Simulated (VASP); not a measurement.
# Si5H32C3 in VASP: further runs, part 2 of 2

VASP 6.6.1. Earlier steps stand in the parts before.

### Step 3. Relaxation of the atoms, PBE+D3(BJ)

INCAR

```
  ALGO = Normal
  EDIFF = 1E-7
  EDIFFG = -0.3
  ENCUT = 520
  GGA = PE
  GGA_COMPAT = False
  IBRION = 2
  ISIF = 2
  ISMEAR = -1
  IVDW = 12
  LASPH = True
  LCHARG = False
  LREAL = Auto
  LWAVE = False
  NELM = 120
  NELMIN = 4
  NSW = 35
  PREC = Accurate
  SIGMA = 0.02
```

KPOINTS

```
k-points
0
Gamma
  1 1 1
```

POSCAR

```
Si5H32C3
1.0
    8.6579470000      0.0000000000      0.0000000000
    0.0000000000      8.6579470000      0.0000000000
    0.0000000000      0.0000000000      8.6579470000
C H Si
3 32 5
Direct
    0.4036997000      0.0309302000      0.0489541000
    0.8125159000      0.7600482000      0.6173254000
    0.6717319000      0.2663141000      0.0239639000
    0.3056986000      0.0801411000     -0.0128043000
    0.4853109000     -0.0175493000     -0.0336858000
    0.3633090000     -0.0598451000      0.1262099000
    0.4604800000      0.1209740000      0.1160965000
    0.7758074000      0.8068628000      0.5064159000
    0.8251247000      0.8538066000      0.7003338000
    0.9228590000      0.7011063000      0.6035315000
    0.7262725000      0.6784171000      0.6590202000
    0.7381820000      0.3552283000      0.0832822000
    0.5502408000      0.2769934000      0.0550426000
    0.7139080000      0.1527176000      0.0579792000
    0.6845969000      0.2803169000     -0.1004485000
    0.5631441000      0.3775692000      0.5148788000
    0.7619324000      0.1808257000      0.5151226000
    0.5134623000      0.1284269000      0.3978971000
    0.6906346000      0.3072896000      0.2760654000
    0.9239727000      0.7901052000      0.1127491000
    0.8010797000      0.6757300000      0.3364464000
    0.7361642000      0.5854906000      0.0797994000
    0.9874032000      0.5285045000      0.1886864000
    0.4776815000      0.7284085000      0.1730751000
    0.5012495000      0.7143088000      0.4514104000
    0.2814225000      0.5978365000      0.3236015000
    0.5354729000      0.4840853000      0.2963274000
    0.2235888000      0.2768847000      0.3177939000
    0.1534059000      0.1514393000      0.0778718000
    0.2257472000     -0.0022324000      0.3000802000
   -0.0173353000      0.1360941000      0.2988623000
    0.1441840000      0.5108493000      0.9734703000
    0.3311746000      0.4176024000      1.1593852000
    0.2879423000      0.2765758000      0.9217567000
    0.4175100000      0.5243673000      0.9157208000
    0.6322934000      0.2485278000      0.4259910000
    0.8621550000      0.6449576000      0.1794203000
    0.4489566000      0.6311598000      0.3111036000
    0.1463517000      0.1405464000      0.2486520000
    0.2952027000      0.4323487000      0.9925832000
```

Potentials or basis: VASP PAW PBE potentials, release 64 (C, H, Si).

On the command line:

```console
> cat potpaw_PBE.64/C/POTCAR potpaw_PBE.64/H/POTCAR potpaw_PBE.64/Si/POTCAR > POTCAR
> mpirun -np 1 vasp_gam > vasp.out
```

OUTCAR:

```text
EDIFF = 1E-7
   EDIFFG = -0.3
   ENCUT = 520
   GGA = PE
   IBRION = 2
   ISIF = 2
   ISMEAR = -1
   IVDW = 12
   LASPH = True
   LREAL = Auto
   NELM = 120
   NELMIN = 4
   NSW = 35
   PREC = Accurate
 IVDW          = 12

 ion  position               nearest neighbor table
   1  0.404  0.031  0.049-   7 1.09   5 1.09   6 1.09   4 1.09
   2  0.813  0.760  0.617-   9 1.09  11 1.09  10 1.09   8 1.09
   3  0.672  0.266  0.024-  12 1.09  13 1.09  14 1.09  15 1.09
   4  0.306  0.080  0.987-   1 1.09
   5  0.485  0.982  0.966-   1 1.09
   6  0.363  0.940  0.126-   1 1.09
   7  0.460  0.121  0.116-   1 1.09
   8  0.776  0.807  0.506-   2 1.09
   9  0.825  0.854  0.700-   2 1.09
[... 24 lines left out ...]
  34  0.288  0.277  0.922-  40 1.48
  35  0.418  0.524  0.916-  40 1.48
  36  0.632  0.249  0.426-  17 1.48  18 1.48  19 1.48  16 1.48
  37  0.862  0.645  0.179-  23 1.48  20 1.48  21 1.48  22 1.48
  38  0.449  0.631  0.311-  24 1.48  25 1.48  26 1.48  27 1.48
  39  0.146  0.141  0.249-  30 1.48  29 1.48  28 1.48  31 1.48
  40  0.295  0.432  0.993-  32 1.48  34 1.48  35 1.48  33 1.48

  LATTYP: Found a simple cubic cell.
 ALAT       =     8.6579470000

  Lattice vectors:

 A1 = (   8.6579470000,   0.0000000000,   0.0000000000)
 A2 = (   0.0000000000,   8.6579470000,   0.0000000000)
 A3 = (   0.0000000000,   0.0000000000,   8.6579470000)

Analysis of symmetry for initial positions (statically):
=====================================================================
 Subroutine PRICEL returns:
 Original cell was already a primitive cell.

 Routine SETGRP: Setting up the symmetry group for a
 simple cubic supercell.

 Subroutine GETGRP returns: Found  1 space group operations
 (whereof  1 operations were pure point group operations)
 out of a pool of 48 trial point group operations.

The static configuration has the point symmetry C_1 .

Analysis of symmetry for dynamics (positions and initial velocities):
=====================================================================
 Subroutine PRICEL returns:
 Original cell was already a primitive cell.

 Routine SETGRP: Setting up the symmetry group for a
 simple cubic supercell.

 Subroutine GETGRP returns: Found  1 space group operations
 (whereof  1 operations were pure point group operations)
 out of a pool of 48 trial point group operations.

The dynamic configuration has the point symmetry C_1 .

[... 170 lines left out ...]
     AMIX_MAG =   1.60;   BMIX_MAG =  1.00
  volume/ion in A,a.u.               =      16.23       109.49
  Fermi-wavevector in a.u.,A,eV,Ry     =   0.756345  1.429285  7.783317  0.572058
  Thomas-Fermi vector in A             =   1.854445
   LORBIT       =      0    0 simple, 1 ext, 2 COOP (PROOUT), +10 PAW based schemes
   GGA     = PE    functional components
   LHFCALC =     F    Hartree Fock is set to
   AEXX    =    0.0000 exact exchange contribution
   IVDW    =    12    specifies the selected vdW correction
   LEPSILON=     F    determine dielectric tensor
   LRPA    =     F    only Hartree local field effects (RPA)
 conjugate gradient relaxation of ions
 non-spin polarized calculation
  energy-cutoff  :      520.00
  volume of cell :      649.00
 maximum number of plane-waves:      8731
   NGX = 33   NGY = 33   NGZ = 33

--------------------------------------- Ionic step        1  -------------------------------------------

 number of electron      64.0000010 magnetization

 Free energy of the ion-electron system (eV)
  ---------------------------------------------------
  ext. energy  EPLUGINS =         0.00000000
  ---------------------------------------------------
  free energy    TOTEN  =      -164.68812266 eV

  energy without entropy =     -164.68812266  energy(sigma->0) =     -164.68812266

------------------------ aborting loop because EDIFF is reached ----------------------------------------

 Edisp (eV)   -1.57148

 E8    (eV) :    -0.4379
[... 219 lines left out ...]
  FREE ENERGIE OF THE ION-ELECTRON SYSTEM (eV)
  ---------------------------------------------------
  free  energy   TOTEN  =      -166.4230965090 eV

  energy  without entropy=     -166.4230965090  energy(sigma->0) =     -166.42309651

[... ionic steps 4 to 20 ...]

--------------------------------------- Ionic step       21  -------------------------------------------

 number of electron      64.0000004 magnetization

------------------------ aborting loop because EDIFF is reached ----------------------------------------
[... 151 lines left out ...]
--------------------------------------- Ionic step       23  -------------------------------------------

 number of electron      64.0000006 magnetization

 Free energy of the ion-electron system (eV)
  ---------------------------------------------------
  ext. energy  EPLUGINS =         0.00000000
  ---------------------------------------------------
  free energy    TOTEN  =      -166.18747127 eV

  energy without entropy =     -166.18747127  energy(sigma->0) =     -166.18747127

 E-fermi :  -4.5644     XC(G=0):  -5.3939

 val. band max:       -5.0784172304   @ k =   0.0000   0.0000   0.0000
 cond. band min:       1.2962000352   @ k =   0.0000   0.0000   0.0000
 fundamental gap:      6.3746172655
 Fermi energy:        -4.5644402706

 k-point     1 :       0.0000    0.0000    0.0000
  band No.  band energies     occupation
      1     -14.5422      2.00000
      2     -14.3621      2.00000
      3     -14.2953      2.00000
      4     -11.2266      2.00000
      5     -10.8496      2.00000
      6     -10.8113      2.00000
[... 36 lines left out ...]
     43       2.9020      0.00000
     44       2.9616      0.00000
 [bands above 44 left out]

------------------------ aborting loop because EDIFF is reached ----------------------------------------

 Edisp (eV)   -1.46479

 E8    (eV) :    -0.3980
[... 63 lines left out ...]
  FREE ENERGIE OF THE ION-ELECTRON SYSTEM (eV)
  ---------------------------------------------------
  free  energy   TOTEN  =      -167.6522638785 eV

  energy  without entropy=     -167.6522638784  energy(sigma->0) =     -167.65226388

 reached required accuracy - stopping structural energy minimisation
```

Run time: 16 min. Hardware: 1 thread of AMD EPYC 7R13 (Zen 3), shared host; peak memory 0.59 GiB.

What came out:

```
Free energy                  : -167.6523 eV
Energy gained by relaxing    : 34.8 meV/atom
Ionic steps                  : 23
Pressure after relaxing      : 0.5 GPa
Largest force after relaxing : 0.278 eV/Å
Band gap on the k mesh       : 6.37 eV
Dispersion energy per atom   : -0.037 eV
```

Forces on the atoms (eV/Å):
```
C   -0.201  0.181  0.063
C    0.016 -0.105  0.003
C   -0.054 -0.139  0.121
H    0.037  0.048 -0.169
H    0.017 -0.043 -0.068
H   -0.025  0.005 -0.072
H    0.033 -0.051  0.001
H   -0.037  0.110 -0.063
H    0.036  0.103  0.159
H    0.026 -0.004  0.038
H   -0.001 -0.023  0.036
H    0.188  0.044 -0.032
H   -0.040 -0.009  0.000
H    0.022  0.044 -0.124
H    0.050 -0.055 -0.085
H   -0.044  0.098  0.064
H    0.078 -0.074  0.096
H   -0.178 -0.164 -0.126
H    0.007 -0.001  0.094
H    0.026 -0.009  0.066
H    0.029  0.020 -0.165
H    0.113  0.089  0.067
H   -0.097  0.048 -0.030
H    0.029 -0.077  0.010
H    0.025 -0.043  0.001
H    0.060 -0.048 -0.001
H   -0.122  0.077  0.162
H    0.019  0.129  0.025
H    0.020 -0.010 -0.081
H    0.052 -0.133 -0.056
H   -0.032  0.010 -0.001
H   -0.179  0.082 -0.044
H    0.015 -0.072  0.111
H   -0.001 -0.056 -0.062
H    0.142  0.084 -0.074
Si   0.136  0.096  0.106
Si  -0.025 -0.012 -0.023
Si  -0.035 -0.095  0.137
Si  -0.078 -0.076  0.133
Si  -0.024  0.032 -0.215
```

Stress tensor (GPa, compression positive):
```
 0.37  0.01  0.06
 0.01  0.51 -0.05
 0.06 -0.05  0.52
```

Step by step:
```tsv
step	energy change (eV)	largest force (eV/Å)	pressure (GPa)
1	0.0000	0.7459	1.61
2	-0.1412	0.7556	1.44
3	-0.1635	1.5447	1.36
4	-0.2201	1.2691	1.30
5	-0.3526	0.7717	1.14
6	-0.4593	1.0750	0.85
7	-0.5762	0.6755	0.77
8	-0.6816	0.7705	0.64
9	-0.7697	0.5878	0.70
10	-0.8755	1.3959	0.88
11	-0.9309	1.1030	0.85
12	-1.0404	0.7490	0.78
13	-1.0060	1.7638	0.65
14	-1.0669	0.9720	0.72
15	-1.1296	0.5693	0.58
16	-1.1921	0.5897	0.25
17	-1.2285	0.4134	0.25
18	-1.2468	1.1521	0.25
19	-1.2759	0.9583	0.29
20	-1.3371	0.4834	0.40
21	-1.3442	0.8970	0.59
22	-1.3599	0.6251	0.51
23	-1.3927	0.2777	0.47
```

Final structure:
```cif
data_structure
_symmetry_space_group_name_H-M 'P 1'
_symmetry_Int_Tables_number 1
_cell_length_a 8.6579
_cell_length_b 8.6579
_cell_length_c 8.6579
_cell_angle_alpha 90.000
_cell_angle_beta 90.000
_cell_angle_gamma 90.000
_cell_volume 649.00
loop_
_atom_site_label
_atom_site_type_symbol
_atom_site_fract_x
_atom_site_fract_y
_atom_site_fract_z
_atom_site_occupancy
C1 C 0.41670 0.99500 0.03119 1
C2 C 0.81388 0.76646 0.63046 1
C3 C 0.69395 0.27189 0.99545 1
H1 H 0.32899 0.04199 0.95351 1
H2 H 0.52070 0.96240 0.96750 1
H3 H 0.36853 0.89503 0.09058 1
H4 H 0.44572 0.08335 0.11709 1
H5 H 0.77562 0.82203 0.52414 1
H6 H 0.82819 0.85347 0.72031 1
H7 H 0.92400 0.70793 0.60893 1
H8 H 0.72698 0.68174 0.66619 1
H9 H 0.77484 0.35591 0.04215 1
H10 H 0.57859 0.30212 0.03699 1
H11 H 0.72319 0.15649 0.03874 1
H12 H 0.69557 0.27520 0.86952 1
H13 H 0.56661 0.35481 0.56173 1
H14 H 0.76004 0.15453 0.55020 1
H15 H 0.52050 0.12527 0.41192 1
H16 H 0.71080 0.31138 0.32324 1
H17 H 0.94093 0.79548 0.11549 1
H18 H 0.79304 0.67383 0.32477 1
H19 H 0.74473 0.60416 0.05629 1
H20 H 0.98438 0.52554 0.18499 1
H21 H 0.46231 0.73717 0.17960 1
H22 H 0.50265 0.73173 0.45632 1
H23 H 0.27211 0.61666 0.34750 1
H24 H 0.52541 0.49666 0.29666 1
H25 H 0.19870 0.27133 0.34663 1
H26 H 0.09848 0.16375 0.10679 1
H27 H 0.18883 0.99592 0.31653 1
H28 H 0.95128 0.13773 0.34230 1
H29 H 0.14488 0.52760 0.95177 1
H30 H 0.33068 0.41083 0.12249 1
H31 H 0.28626 0.30054 0.86884 1
H32 H 0.41613 0.54791 0.89475 1
Si1 Si 0.63963 0.23715 0.46076 1
Si2 Si 0.86587 0.65013 0.17027 1
Si3 Si 0.44052 0.64442 0.32148 1
Si4 Si 0.10959 0.14262 0.27662 1
Si5 Si 0.29473 0.44601 0.95931 1
```

Levels at points of the mesh, in eV from the valence-band top:
```
           k point  band 28  band 29  band 30  band 31  band 32  band 33  band 34  band 35  band 36  band 37
(0.00, 0.00, 0.00)    -0.46    -0.26    -0.20    -0.18     0.00     6.37     6.90     7.04     7.21     7.31
```

Caveat: the k points lie up to 0.73 Å⁻¹ apart; the relaxation stopped at a loose force limit of 0.3 eV/Å, so its end isn't a converged minimum.
